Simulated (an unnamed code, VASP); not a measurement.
Ba in VASP and in the unnamed code

INCAR

```
PREC     = Accurate       # precision mode
ENCUT    = 520            # plane-wave cutoff, eV
EDIFF    = 1E-6           # SCF threshold, eV
ISMEAR   = 0              # smearing method
SIGMA    = 0.1            # smearing width, eV
LREAL    = False          # projectors in reciprocal space
LASPH    = True           # aspherical terms in the spheres
NELM     = 100            # most SCF steps
ALGO     = Fast           # electronic algorithm
ISIF     = 2              # what is computed and relaxed
LWAVE    = False          # write WAVECAR
LCHARG   = True           # write CHGCAR
GGA      = PS             # functional
LELF     = True           # ELF
LVHAR    = True         
NBANDS   = 28             # bands
```

KPOINTS

```
regular mesh
0
Gamma
  4 4 4
```

The input POSCAR:

```
Ba
1.0
    3.4299790401     -5.8131783904      0.0000000000
    3.4299790401      5.8131783904      0.0000000000
    0.0000000000      0.0000000000      6.8690829939
Ba
4
Direct
    0.1525000000      0.8475000000      0.0785000000
    0.6525000000      0.3475000000      0.4215000000
    0.8475000000      0.1525000000      0.9215000000
    0.3475000000      0.6525000000      0.5785000000
```

Input for the unnamed code:

```yaml
crystal:
  lattice:
    - [3.4299790401, -5.8131783904, 0.0]
    - [3.4299790401, 5.8131783904, 0.0]
    - [0.0, 0.0, 6.8690829939]
  atoms:
    - { symbol: Ba, position: [0.1525, 0.8475, 0.0785] }
    - { symbol: Ba, position: [0.6525, 0.3475, 0.4215] }
    - { symbol: Ba, position: [0.8475, 0.1525, 0.9215] }
    - { symbol: Ba, position: [0.3475, 0.6525, 0.5785] }
basis:
  ecutwfc: 420
kpoints:
  mp_grid: { grid: [4, 4, 4] }
hamiltonian:
  xc: pbesol
scf:
  occupations: { method: gaussian, width: 0.1 }
  lower_state_search: "off"
output:
  forces: true
  stress: true
  eigenvalues: true
```

Alike in both runs: task single point; functional PBEsol; k mesh 4 × 4 × 4; occupations gaussian, width 0.1 eV; no spin polarisation.

|  | VASP | unnamed code |
| --- | --- | --- |
| version | VASP 6.6.1 | unnamed code |
| potentials or method | VASP PAW PBE potentials, release 64 (Ba_sv) | scalar-relativistic, plane waves, PAW |
| plane-wave cutoff (eV) | 520 | 420 |
| valence electrons in the cell | 40 | 40 |

|  | VASP | unnamed code | unnamed code less VASP |
| --- | --- | --- | --- |
| gap on the k mesh at the Fermi level (eV) | none | none | - |
| pressure (GPa) | -0.3 | -0.4 | -0.07 |
| traceless stress, the component that is largest in VASP (GPa) | 0.72 | 0.70 | -0.014 |
| rms of the force components (eV/Å) | 0.039 | 0.038 | -0.0006 |

VASP's potentials were made for PBE, not for PBEsol. Atom by atom the forces differ by 0.002 eV/Å (rms over components). A gap of «none» marks a metal or a gap that the smearing closes. With one functional, cell and mesh, what is left measures potentials, basis and numerics.

Spin-orbit coupling is off throughout.
